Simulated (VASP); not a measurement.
# Bi2Se3 (R-3m) in VASP: single point with r2SCAN

Aim: the single point of Bi2Se3 with r2SCAN.

Everything below comes from runs of VASP 6.6.1. Logs are shortened: lines on timing, memory, paths and dates and some standing lists are left out, and cuts for length are marked.

## (1) The cell of the first run

The structure is trigonal, space group R-3m (No. 166). Conventional cell: a = 4.160 Å, b = 4.160 Å, c = 30.376 Å, α = 90.00°, β = 90.00°, γ = 120.00°. Within 3.8 Å of Bi (site symmetry 3m) lie 6 Se at 2.89 to 3.08 Å. Se (site symmetry 3m) has 3 Bi at 2.89 Å and 3 Se at 3.88 Å within 3.9 Å. Se (site symmetry -3m) has 6 Bi at 3.08 Å and 12 Se at 4.16 to 4.28 Å within 4.3 Å.

## (2) Single point, r2SCAN

Contents of POSCAR:

```
Bi2Se3
1.0
    2.0802067400      1.2010079200     10.1252255300
   -2.0802067400      1.2010079200     10.1252255300
    0.0000000000     -2.4020158400     10.1252255300
Bi Se
2 3
Direct
    0.6031702300      0.6031702300      0.6031702300
    0.3968297700      0.3968297700      0.3968297700
    0.7831922600      0.7831922600      0.7831922600
    1.0000000000      0.0000000000      0.0000000000
    0.2168077400      0.2168077400      0.2168077400
```

Contents of INCAR.step1:

```
SYSTEM = Bi2Se3
ALGO     = Normal         ! electronic algorithm
EDIFF    = 1E-5           ! SCF threshold, eV
ENCUT    = 550            ! plane-wave cutoff, eV
GGA      = PE             ! functional
GGA_COMPAT= .FALSE.      
ISMEAR   = 0              ! smearing method
LASPH    = .TRUE.         ! aspherical terms in the spheres
LCHARG   = .FALSE.        ! write CHGCAR
LREAL    = .FALSE.        ! projectors in reciprocal space
LWAVE    = .TRUE.         ! write WAVECAR
NBANDS   = 32             ! bands
NELM     = 120            ! most SCF steps
PREC     = Accurate       ! precision mode
SIGMA    = 0.1            ! smearing width, eV
```

Contents of INCAR.step2:

```
SYSTEM = Bi2Se3
ALGO     = Normal         ! electronic algorithm
EDIFF    = 1E-6           ! SCF threshold, eV
ENCUT    = 550            ! plane-wave cutoff, eV
GGA_COMPAT= .FALSE.      
ISIF     = 2              ! what is computed and relaxed
ISMEAR   = 0              ! smearing method
ISTART   = 1            
LASPH    = .TRUE.         ! aspherical terms in the spheres
LCHARG   = .TRUE.         ! write CHGCAR
LELF     = .TRUE.         ! ELF
LMIXTAU  = .TRUE.       
LREAL    = .FALSE.        ! projectors in reciprocal space
LVHAR    = .TRUE.       
LWAVE    = .FALSE.        ! write WAVECAR
METAGGA  = R2SCAN         ! meta-GGA
NBANDS   = 32             ! bands
NELM     = 120            ! most SCF steps
PREC     = Accurate       ! precision mode
SIGMA    = 0.1            ! smearing width, eV
```

Contents of KPOINTS:

```
k-points
0
G
  6 6 6
  0 0 0
```

Potentials or basis: VASP PAW PBE potentials, release 64 (Bi_d, Se).

Launch:

```sh
> cat potpaw_PBE.64/Bi_d/POTCAR potpaw_PBE.64/Se/POTCAR > POTCAR
> cp INCAR.step1 INCAR
> mpirun -np 1 vasp_std > vasp.out
> cp INCAR.step2 INCAR
> mpirun -np 1 vasp_std > vasp.out
```

OUTCAR:

```text
SYSTEM = Bi2Se3
   EDIFF = 1E-6
   ENCUT = 550
   ISIF = 2
   ISMEAR = 0
   ISTART = 1
   LASPH = .TRUE.
   LREAL = .FALSE.
   METAGGA = R2SCAN
   NELM = 120
   PREC = Accurate

 ion  position               nearest neighbor table
   1  0.603  0.603  0.603-   5 2.89   5 2.89   5 2.89   4 3.08   4 3.08   4 3.08
   2  0.397  0.397  0.397-   3 2.89   3 2.89   3 2.89   4 3.08   4 3.08   4 3.08
   3  0.783  0.783  0.783-   2 2.89   2 2.89   2 2.89
   4  0.000  0.000  0.000-   1 3.08   2 3.08   1 3.08   1 3.08   2 3.08   2 3.08
   5  0.217  0.217  0.217-   1 2.89   1 2.89   1 2.89

  LATTYP: Found a trigonal (rhomboedric) cell.
 ALAT       =    10.4062419796
 COS(alpha) =     0.9200800594

  Lattice vectors:

 A1 = (   2.0802067400,   1.2010079200,  10.1252255300)
 A2 = (  -2.0802067400,   1.2010079200,  10.1252255300)
 A3 = (   0.0000000000,  -2.4020158400,  10.1252255300)

Analysis of symmetry for initial positions (statically):
=====================================================================
 Subroutine PRICEL returns:
 Original cell was already a primitive cell.

 Routine SETGRP: Setting up the symmetry group for a
 trigonal (rhombohedral) supercell.

 Subroutine GETGRP returns: Found 12 space group operations
 (whereof 12 operations were pure point group operations)
 out of a pool of 12 trial point group operations.

The static configuration has the point symmetry D_3d.

Analysis of symmetry for dynamics (positions and initial velocities):
=====================================================================
 Subroutine PRICEL returns:
 Original cell was already a primitive cell.

 Routine SETGRP: Setting up the symmetry group for a
 trigonal (rhombohedral) supercell.

 Subroutine GETGRP returns: Found 12 space group operations
 (whereof 12 operations were pure point group operations)
 out of a pool of 12 trial point group operations.

The dynamic configuration has the point symmetry D_3d.

 Subroutine INISYM returns: Found 12 space group operations
 (whereof 12 operations are pure point group operations),
 and found     1 'primitive' translations

----------------------------------------------------------------------------------------

                                     Primitive cell

  volume of cell :     151.7778

  direct lattice vectors                    reciprocal lattice vectors
     2.080206740  1.201007920 10.125225530     0.240360725  0.138772329  0.032921077
    -2.080206740  1.201007920 10.125225530    -0.240360725  0.138772329  0.032921077
     0.000000000 -2.402015840 10.125225530     0.000000000 -0.277544659  0.032921077

  length of vectors
    10.406241980 10.406241980 10.406241979     0.279490313  0.279490313  0.279490313

  position of ions in fractional coordinates (direct lattice)
     0.603170230  0.603170230  0.603170230
     0.396829770  0.396829770  0.396829770
     0.783192260  0.783192260  0.783192260
     0.000000000  0.000000000  0.000000000
     0.216807740  0.216807740  0.216807740

  ion indices of the primitive-cell ions
   primitive index   ion index
                 1           1
                 2           2
                 3           3
                 4           4
                 5           5

----------------------------------------------------------------------------------------

 KPOINTS: k-points

Automatic generation of k-mesh.
 Grid dimensions read from file:
 generate k-points for:    6    6    6

 Generating k-lattice:

  Cartesian coordinates                     Fractional coordinates (reciprocal lattice)
     0.040060121  0.023128722  0.005486846     0.166666667 -0.000000000 -0.000000000
    -0.040060121  0.023128722  0.005486846    -0.000000000  0.166666667 -0.000000000
     0.000000000 -0.046257443  0.005486846    -0.000000000 -0.000000000  0.166666667

  Length of vectors
     0.046581719  0.046581719  0.046581719

  Shift w.r.t. Gamma in fractional coordinates (k-lattice)
     0.000000000  0.000000000  0.000000000

 Subroutine IBZKPT returns following result:
 ===========================================

 Found     32 irreducible k-points:

 Following reciprocal coordinates:
            Coordinates               Weight
  0.000000  0.000000  0.000000      1.000000
  0.166667  0.000000  0.000000      6.000000
  0.333333  0.000000  0.000000      6.000000
  0.500000  0.000000  0.000000      3.000000
  0.166667  0.166667  0.000000      6.000000
  0.333333  0.166667  0.000000     12.000000
[... 16 lines left out ...]
  0.500000  0.500000  0.166667      6.000000
 -0.333333  0.500000  0.166667     12.000000
 [... further k-points ...]
   k-points           NKPTS =     32   k-points in BZ     NKDIM =     32   number of bands    NBANDS=     32
   number of dos      NEDOS =    301   number of ions     NIONS =      5
   total plane-waves  NPLWV = 512000
   dimension x,y,z NGX =    80 NGY =   80 NGZ =   80
   dimension x,y,z NGXF=   160 NGYF=  160 NGZF=  160
   ions per type =               2   3
   NGX,Y,Z   is equivalent  to a cutoff of  12.78, 12.78, 12.78 a.u.
   NGXF,Y,Z  is equivalent  to a cutoff of  25.56, 25.56, 25.56 a.u.
 SYSTEM =  Bi2Se3
   PREC   = accura    normal or accurate (medium, high low for compatibility)
   ISTART =      1    job   : 0-new  1-cont  2-samecut
   ICHARG =      0    charge: 1-file 2-atom 10-const
   ISPIN  =      1    spin polarized calculation?
   LNONCOLLINEAR =      F non collinear calculations
   LSORBIT =      F    spin-orbit coupling
   LASPH  =      T    aspherical Exc in radial PAW
   ENCUT  =  550.0 eV  40.42 Ry    6.36 a.u.  19.90 19.90 19.90*2*pi/ulx,y,z
   NELM   =    120;   NELMIN=  2; NELMDL=  0     # of ELM steps
   EDIFF  = 0.1E-05   stopping-criterion for ELM
   LREAL  =      F    real-space projection
   EDIFFG = 0.1E-04   stopping-criterion for IOM
   NSW    =      0    number of steps for IOM
   IBRION =     -1    ionic relax: 0-MD 1-quasi-New 2-CG
   NFREE  =      0    steps in history (QN), initial steepest desc. (CG)
   ISIF   =      2    stress and relaxation
   ISYM   =      2    0-nonsym 1-usesym 2-fastsym
   POTIM  = 0.5000    time-step for ionic-motion
   TEBEG  =    0.0;   TEEND  =   0.0 temperature during run
   PSTRESS=    0.0 pullay stress
   NELECT =      48.0000    total number of electrons
   NUPDOWN=      -1.0000    fix difference up-down
   EMIN   =  10.00;   EMAX   =-10.00  energy-range for DOS
   EFERMI =   0.00;   METHOD = LEGACY
   ISMEAR =     0;   SIGMA  =   0.10  broadening in eV -4-tet -1-fermi 0-gaus
   EFERMI_NEDOS =   21; number of points for ismear=-14 and -15
   IALGO  =     38    algorithm
   IMIX   =      4    mixing-type and parameters
     AMIX     =   0.40;   BMIX     =  1.00
     AMIX_MAG =   1.60;   BMIX_MAG =  1.00
  volume/ion in A,a.u.               =      30.36       204.85
  Fermi-wavevector in a.u.,A,eV,Ry     =   1.115370  2.107745 16.926345  1.244051
  Thomas-Fermi vector in A             =   2.251974
   LORBIT       =      0    0 simple, 1 ext, 2 COOP (PROOUT), +10 PAW based schemes
   METAGGA = R2SCAN    functional components
   LHFCALC =     F    Hartree Fock is set to
   AEXX    =    0.0000 exact exchange contribution
   IVDW    =     0    specifies the selected vdW correction
   LEPSILON=     F    determine dielectric tensor
   LRPA    =     F    only Hartree local field effects (RPA)
 non-spin polarized calculation
 Gauss-broadening in eV      SIGMA  =   0.10
  energy-cutoff  :      550.00
  volume of cell :      151.78
 maximum number of plane-waves:      4476
   NGX = 39   NGY = 39   NGZ = 39

 number of electron      47.9999995 magnetization

 Free energy of the ion-electron system (eV)
  ---------------------------------------------------
  ext. energy  EPLUGINS =         0.00000000
  ---------------------------------------------------
  free energy    TOTEN  =      -162.04928404 eV

  energy without entropy =     -162.04928404  energy(sigma->0) =     -162.04928404

 E-fermi :   4.2283     XC(G=0):  -9.6635

 val. band max:        3.8313704777   @ k =   0.0000   0.0000   0.0000
 cond. band min:       4.6219252244   @ k =   0.0000   0.0000   0.0000
 fundamental gap:      0.7905547467
 Fermi energy:         4.2283143173

 k-point     1 :       0.0000    0.0000    0.0000
  band No.  band energies     occupation
      1     -19.8180      2.00000
      2     -19.8180      2.00000
      3     -19.8160      2.00000
      4     -19.8160      2.00000
      5     -19.8054      2.00000
      6     -19.8029      2.00000
[... 24 lines left out ...]
     31      10.4134      0.00000
     32      11.3355      0.00000

 k-point     2 :       0.1667    0.0000    0.0000
  band No.  band energies     occupation
      1     -19.8218      2.00000
      2     -19.8190      2.00000
      3     -19.8120      2.00000
      4     -19.8100      2.00000
      5     -19.8024      2.00000
      6     -19.8000      2.00000
[... 24 lines left out ...]
     31       9.7620      0.00000
     32      10.6910      0.00000

 k-point     3 :       0.3333    0.0000    0.0000
  band No.  band energies     occupation
      1     -19.8319      2.00000
      2     -19.8271      2.00000
      3     -19.8073      2.00000
      4     -19.8044      2.00000
      5     -19.8027      2.00000
      6     -19.8012      2.00000
[... 24 lines left out ...]
     31       8.7861      0.00000
     32      11.0747      0.00000

 k-point     4 :       0.5000    0.0000    0.0000
  band No.  band energies     occupation
      1     -19.8376      2.00000
      2     -19.8317      2.00000
      3     -19.8100      2.00000
      4     -19.8052      2.00000
      5     -19.8043      2.00000
      6     -19.7994      2.00000
[... 654 lines left out ...]
     31       9.1903      0.00000
     32      11.4093      0.00000

 k-point    23 :       0.5000    0.5000    0.1667
  band No.  band energies     occupation
      1     -19.8319      2.00000
      2     -19.8271      2.00000
      3     -19.8073      2.00000
      4     -19.8044      2.00000
      5     -19.8027      2.00000
      6     -19.8012      2.00000
[... 24 lines left out ...]
     31       8.8450      0.00000
     32      10.7764      0.00000

 k-point    24 :      -0.3333    0.5000    0.1667
  band No.  band energies     occupation
      1     -19.8306      2.00000
      2     -19.8260      2.00000
      3     -19.8089      2.00000
      4     -19.8057      2.00000
      5     -19.8036      2.00000
      6     -19.8020      2.00000
[... 24 lines left out ...]
     31       9.2471      0.00000
     32      10.9623      0.00000

 [... further k-points ...]

------------------------ aborting loop because EDIFF is reached ----------------------------------------

  FORCE on cell =-STRESS in cart. coord.  units (eV):
  Direction    XX          YY          ZZ          XY          YZ          ZX
  --------------------------------------------------------------------------------------
  -------------------------------------------------------------------------------------
  Total       -0.6467612     -0.6467612     -1.1135250      0.0000000     -0.0000000      0.0000000
  in kB       -6.8272563     -6.8272563    -11.7544480      0.0000000     -0.0000000      0.0000000
  external PRESSURE =      -8.4696535 kB  Pullay stress =       0.0000000 kB

 VOLUME and BASIS-vectors are now :
 -----------------------------------------------------------------------------
  energy-cutoff  :      550.00
  volume of cell :      151.78
      direct lattice vectors                 reciprocal lattice vectors
     2.080206740  1.201007920 10.125225530     0.240360725  0.138772329  0.032921077
    -2.080206740  1.201007920 10.125225530    -0.240360725  0.138772329  0.032921077
     0.000000000 -2.402015840 10.125225530     0.000000000 -0.277544659  0.032921077

 POSITION                                       TOTAL-FORCE (eV/Angst)
 -----------------------------------------------------------------------------------
      0.00000      0.00000     18.32170         0.000000      0.000000     -0.427993
      0.00000      0.00000     12.05397         0.000000     -0.000000      0.427993
      0.00000      0.00000     23.78999         0.000000      0.000000     -0.381191
      0.00000      0.00000      0.00000         0.000000      0.000000     -0.000000
      0.00000      0.00000      6.58568         0.000000     -0.000000      0.381191
 -----------------------------------------------------------------------------------
    total drift:                                0.000000     -0.000000      0.000000

  FREE ENERGIE OF THE ION-ELECTRON SYSTEM (eV)
  ---------------------------------------------------
  free  energy   TOTEN  =      -162.0492840357 eV

  energy  without entropy=     -162.0492840356  energy(sigma->0) =     -162.04928404
```

Wall time 61 min (1 thread of Oxide Virtual Turin-like, shared host); peak memory 1.1 GiB.

What came out:

* Free energy: -162.0493 eV
* Pressure: -0.8 GPa
* Largest force: 0.428 eV/Å
* Band gap on the k mesh: 0.79 eV

Forces in eV/Å, atoms in the order of the input:
```
Bi   0.000  0.000 -0.428
Bi   0.000  0.000  0.428
Se   0.000  0.000 -0.381
Se   0.000  0.000  0.000
Se   0.000  0.000  0.381
```

Levels at points of the mesh, in eV from the valence-band top:
```csv
k point,band 21,band 22,band 23,band 24,band 25,band 26,band 27,band 28
"(0.00, 0.00, 0.00)",-1.45,-1.03,-1.03,0.00,0.79,1.87,1.87,2.61
"(0.50, 0.00, 0.00)",-2.54,-1.75,-1.15,-0.57,1.41,2.40,3.17,3.52
"(0.50, 0.50, 0.00)",-1.83,-1.49,-1.35,-1.00,1.77,2.36,2.75,3.47
"(0.50, 0.50, 0.50)",-1.13,-1.13,-1.10,-0.41,1.03,2.00,2.00,2.53
```

Caveat: the PAW data sets were made with another functional, which shifts forces and pressure a little; spin-orbit coupling is left out, which moves the levels of the heavy elements. A k mesh can miss the band edges.
